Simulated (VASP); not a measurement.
Write the native input for VASP 6.6.1 that does the following.

```
Task                   : single point
Functional             : PBEsol
Potentials or basis    : VASP PAW PBE potentials, release 64 (Cr_pv)
Cutoff                 : 520 eV
k mesh                 : 10 × 10 × 16
Occupations            : fermi-dirac, width 0.1 eV
Spin                   : no spin polarisation
Dipole correction      : no
Further INCAR settings : ALGO = Normal; EDIFF = 1e-07; NBANDS = 25
```

The structure of Cr lies in POSCAR:

```
Cr
1.0
    4.0103779911      0.0000000000      0.0000000000
   -2.0051889956      3.4730892191      0.0000000000
    0.0000000000      0.0000000000      2.1647393985
Cr
3
Direct
    0.0000000000      1.0000000000      0.0000000000
    0.3333333333      0.6666666667      0.5000000000
    0.6666666667      0.3333333333      0.5000000000
```

This isn't the form of Cr at room conditions, which is bcc.

One way to write it, as run:

INCAR

```
SYSTEM = Cr
PREC = Accurate
ENCUT = 520
EDIFF = 1E-7
ISMEAR = -1
SIGMA = 0.1
LREAL = .FALSE.
LASPH = .TRUE.
NELM = 80
ALGO = Normal
ISIF = 2
LWAVE = .FALSE.
LCHARG = .TRUE.
GGA = PS
LELF = .TRUE.
LVHAR = .TRUE.
NBANDS = 25
```

KPOINTS

```
regular mesh
0
G
  10 10 16
  0 0 0
```

Potentials or basis: VASP PAW PBE potentials, release 64 (Cr_pv).

The run is started by

```bash
$ cat potpaw_PBE.64/Cr_pv/POTCAR > POTCAR
$ mpirun -np 1 vasp_std > vasp.out
```

Results of the run:

The pressure is 42.9 GPa and the band gap on the k mesh is zero (bands 18 and 19 overlap by 1.28 eV).

Caveat: the cell stands under pressure; the PAW data sets were made with another functional, which shifts forces and pressure a little; the run has no spin polarisation.

Run time: 37 s on 1 thread of AMD EPYC 9R45 96-Core Processor (Zen 5), on a shared host, peak memory 0.16 GiB.
